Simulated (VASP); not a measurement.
Wanted: the native input for a VASP 6.6.1 run.

```
Task                   : single point
Functional             : PBE
Potentials or basis    : VASP PAW PBE potentials, release 64 (Ta_pv, F)
Cutoff                 : 600 eV
k mesh                 : 6 × 6 × 6
Occupations            : gaussian, width 0.1 eV
Spin                   : no spin polarisation
Dipole correction      : no
Further INCAR settings : ALGO = Normal; EDIFF = 1e-06; NBANDS = 24
```

The structure of TaF3 lies in POSCAR:

```
TaF3
1.0
    3.9012000000      0.0000000000      0.0000000000
    0.0000000000      3.9012000000      0.0000000000
    0.0000000000      0.0000000000      3.9012000000
Ta F
1 3
Direct
    0.0000000000      0.0000000000      0.0000000000
    0.5000000000      0.0000000000      0.0000000000
    0.0000000000      0.5000000000      0.0000000000
    0.0000000000      0.0000000000      0.5000000000
```

These files were run (other wordings do the same):

INCAR

```
ALGO = Normal
EDIFF = 1E-6
ENCUT = 600
GGA = PE
GGA_COMPAT = False
ISIF = 2
ISMEAR = 0
LASPH = True
LCHARG = False
LREAL = False
LWAVE = False
NBANDS = 24
NELM = 120
PREC = Accurate
SIGMA = 0.1
```

KPOINTS

```
k-points
0
Gamma
  6 6 6
```

Potentials or basis: VASP PAW PBE potentials, release 64 (Ta_pv, F).

Run with:

```console
$ cat potpaw_PBE.64/Ta_pv/POTCAR potpaw_PBE.64/F/POTCAR > POTCAR
$ mpirun -np 1 vasp_std > vasp.out
```

It gave:

```
Pressure               : 25.8 GPa
Band gap on the k mesh : zero (bands 16 and 17 overlap by 3.02 eV)
```

Caveat: the cell stands under pressure; spin-orbit coupling is left out, which moves the levels of the heavy elements.

Run time: 18 s on 1 thread of Intel(R) Xeon(R) Processor (Emerald Rapids), with other jobs on the host, peak memory 0.19 GiB.
